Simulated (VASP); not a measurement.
# WC (Fm-3m) in VASP: single point with PBEsol

Aim: the single point of WC with PBEsol.

Everything below comes from runs of VASP 6.6.1. Logs are shortened: lines on timing, memory, paths and dates and some standing lists are left out, and cuts for length are marked.

## (1) The cell of the first run

Symmetry: Fm-3m, No. 225, cubic system. The conventional cell has a = 4.345 Å, b = 4.345 Å, c = 4.345 Å, α = 90.00°, β = 90.00°, γ = 90.00°. Within 2.9 Å of W (site symmetry m-3m) lie 6 C at 2.17 Å. Within 2.9 Å of C (site symmetry m-3m) lie 6 W at 2.17 Å.

## (2) Single point, PBEsol

Input file INCAR:

```
PREC = Accurate
ENCUT = 600
EDIFF = 1E-6
ISMEAR = 0
SIGMA = 0.05
LREAL = F
LASPH = T
NELM = 120
ALGO = Normal
ISIF = 2
LWAVE = F
LCHARG = F
GGA = PS
NBANDS = 16
GGA_COMPAT = F
```

Input file KPOINTS:

```
Automatic mesh
0
Gamma
  16 16 16
```

Input file POSCAR:

```
WC
1.0
    0.0000000000      2.1726454066      2.1726454066
    2.1726454066      0.0000000000      2.1726454066
    2.1726454066      2.1726454066      0.0000000000
W C
1 1
Direct
    0.0000000000      0.0000000000      0.0000000000
    0.5000000000      0.5000000000      0.5000000000
```

Potentials or basis: VASP PAW PBE potentials, release 64 (W_sv, C).

Launch:

```bash
cat potpaw_PBE.64/W_sv/POTCAR potpaw_PBE.64/C/POTCAR > POTCAR
mpirun -np 1 vasp_std > vasp.out
```

OUTCAR:

```text
PREC = Accurate
   ENCUT = 600
   EDIFF = 1E-6
   ISMEAR = 0
   LREAL = F
   LASPH = T
   NELM = 120
   ISIF = 2
   GGA = PS

 ion  position               nearest neighbor table
   1  0.000  0.000  0.000-   2 2.17   2 2.17   2 2.17   2 2.17   2 2.17   2 2.17
   2  0.500  0.500  0.500-   1 2.17   1 2.17   1 2.17   1 2.17   1 2.17   1 2.17

  LATTYP: Found a face centered cubic cell.
 ALAT       =     4.3452908132

  Lattice vectors:

 A1 = (   0.0000000000,   2.1726454066,   2.1726454066)
 A2 = (   2.1726454066,   0.0000000000,   2.1726454066)
 A3 = (   2.1726454066,   2.1726454066,   0.0000000000)

Analysis of symmetry for initial positions (statically):
=====================================================================
 Subroutine PRICEL returns:
 Original cell was already a primitive cell.

 Routine SETGRP: Setting up the symmetry group for a
 face centered cubic supercell.

 Subroutine GETGRP returns: Found 48 space group operations
 (whereof 48 operations were pure point group operations)
 out of a pool of 48 trial point group operations.

The static configuration has the point symmetry O_h .

Analysis of symmetry for dynamics (positions and initial velocities):
=====================================================================
 Subroutine PRICEL returns:
 Original cell was already a primitive cell.

 Routine SETGRP: Setting up the symmetry group for a
 face centered cubic supercell.

 Subroutine GETGRP returns: Found 48 space group operations
 (whereof 48 operations were pure point group operations)
 out of a pool of 48 trial point group operations.

The dynamic configuration has the point symmetry O_h .

 Subroutine INISYM returns: Found 48 space group operations
 (whereof 48 operations are pure point group operations),
 and found     1 'primitive' translations

----------------------------------------------------------------------------------------

                                     Primitive cell

  volume of cell :      20.5115

  direct lattice vectors                    reciprocal lattice vectors
     0.000000000  2.172645407  2.172645407    -0.230134194  0.230134194  0.230134194
     2.172645407  0.000000000  2.172645407     0.230134194 -0.230134194  0.230134194
     2.172645407  2.172645407  0.000000000     0.230134194  0.230134194 -0.230134194

  length of vectors
[... 80 lines left out ...]
   ENCUT  =  600.0 eV  44.10 Ry    6.64 a.u.   6.14  6.14  6.14*2*pi/ulx,y,z
   NELM   =    120;   NELMIN=  2; NELMDL= -5     # of ELM steps
   EDIFF  = 0.1E-05   stopping-criterion for ELM
   LREAL  =      F    real-space projection
   EDIFFG = 0.1E-04   stopping-criterion for IOM
   NSW    =      0    number of steps for IOM
   IBRION =     -1    ionic relax: 0-MD 1-quasi-New 2-CG
   NFREE  =      0    steps in history (QN), initial steepest desc. (CG)
   ISIF   =      2    stress and relaxation
   ISYM   =      2    0-nonsym 1-usesym 2-fastsym
   POTIM  = 0.5000    time-step for ionic-motion
   TEBEG  =    0.0;   TEEND  =   0.0 temperature during run
   PSTRESS=    0.0 pullay stress
   NELECT =      18.0000    total number of electrons
   NUPDOWN=      -1.0000    fix difference up-down
   EMIN   =  10.00;   EMAX   =-10.00  energy-range for DOS
   EFERMI =   0.00;   METHOD = LEGACY
   ISMEAR =     0;   SIGMA  =   0.05  broadening in eV -4-tet -1-fermi 0-gaus
   EFERMI_NEDOS =   21; number of points for ismear=-14 and -15
   IALGO  =     38    algorithm
   IMIX   =      4    mixing-type and parameters
     AMIX     =   0.40;   BMIX     =  1.00
     AMIX_MAG =   1.60;   BMIX_MAG =  1.00
  volume/ion in A,a.u.               =      10.26        69.21
  Fermi-wavevector in a.u.,A,eV,Ry     =   1.567353  2.961868 33.424009  2.456595
  Thomas-Fermi vector in A             =   2.669545
   LORBIT       =      0    0 simple, 1 ext, 2 COOP (PROOUT), +10 PAW based schemes
   GGA     = PS    functional components
   LHFCALC =     F    Hartree Fock is set to
   AEXX    =    0.0000 exact exchange contribution
   IVDW    =     0    specifies the selected vdW correction
   LEPSILON=     F    determine dielectric tensor
   LRPA    =     F    only Hartree local field effects (RPA)
 non-spin polarized calculation
 Gauss-broadening in eV      SIGMA  =   0.05
  energy-cutoff  :      600.00
  volume of cell :       20.51
 maximum number of plane-waves:       701
 NGX is ok and might be reduce to    28

 number of electron      18.0000001 magnetization

 Free energy of the ion-electron system (eV)
  ---------------------------------------------------
  ext. energy  EPLUGINS =         0.00000000
  ---------------------------------------------------
  free energy    TOTEN  =       -22.99740254 eV

  energy without entropy =      -22.99572904  energy(sigma->0) =      -22.99656579

 E-fermi :  12.7292     XC(G=0): -13.9955

 val. band max:       12.7195230945   @ k =   0.2500   0.0000   0.0000
 cond. band min:      12.7426299393   @ k =  -0.3125   0.0625   0.0000
 fundamental gap:      0.0231068448
 Fermi energy:        12.7292357161

 k-point     1 :       0.0000    0.0000    0.0000
  band No.  band energies     occupation
      1     -62.6827      2.00000
      2     -26.6763      2.00000
      3     -26.6763      2.00000
      4     -26.6763      2.00000
      5      -3.3461      2.00000
      6       9.8086      2.00000
[... 433 lines left out ...]
      3     -26.6944      2.00000
      4     -26.6787      2.00000
      5      -3.0437      2.00000
      6       9.0500      2.00000
[... 8 lines left out ...]
     15      22.9785      0.00000
     16      33.5155      0.00000

 [... further k-points ...]

------------------------ aborting loop because EDIFF is reached ----------------------------------------

  FORCE on cell =-STRESS in cart. coord.  units (eV):
  Direction    XX          YY          ZZ          XY          YZ          ZX
  --------------------------------------------------------------------------------------
  -------------------------------------------------------------------------------------
  Total        0.1337837      0.1337837      0.1337837     -0.0000000     -0.0000000     -0.0000000
  in kB       10.4500189     10.4500189     10.4500189     -0.0000000     -0.0000000     -0.0000000
  external PRESSURE =      10.4500189 kB  Pullay stress =       0.0000000 kB

 VOLUME and BASIS-vectors are now :
 -----------------------------------------------------------------------------
  energy-cutoff  :      600.00
  volume of cell :       20.51
      direct lattice vectors                 reciprocal lattice vectors
     0.000000000  2.172645407  2.172645407    -0.230134194  0.230134194  0.230134194
     2.172645407  0.000000000  2.172645407     0.230134194 -0.230134194  0.230134194
     2.172645407  2.172645407  0.000000000     0.230134194  0.230134194 -0.230134194

 POSITION                                       TOTAL-FORCE (eV/Angst)
 -----------------------------------------------------------------------------------
      0.00000      0.00000      0.00000         0.000000      0.000000      0.000000
      2.17265      2.17265      2.17265        -0.000000     -0.000000     -0.000000
 -----------------------------------------------------------------------------------
    total drift:                               -0.000000      0.000000      0.000000

  FREE ENERGIE OF THE ION-ELECTRON SYSTEM (eV)
  ---------------------------------------------------
  free  energy   TOTEN  =       -22.9974025383 eV

  energy  without entropy=      -22.9957290424  energy(sigma->0) =      -22.99656579
```

Wall time 98 s (1 thread of Intel Xeon 8481C, shared host); peak memory 0.2 GiB.

What came out:

| Property | Result |
| --- | --- |
| Free energy | -22.9974 eV |
| Pressure | 1.0 GPa |
| Band gap on the k mesh | zero (bands 9 and 10 overlap by 3.25 eV) |

Caveat: the PAW data sets were made with another functional, which shifts forces and pressure a little; spin-orbit coupling is left out, which moves the levels of the heavy elements.

The gap in the log of VASP goes by the Fermi energy; the results here count the filled bands.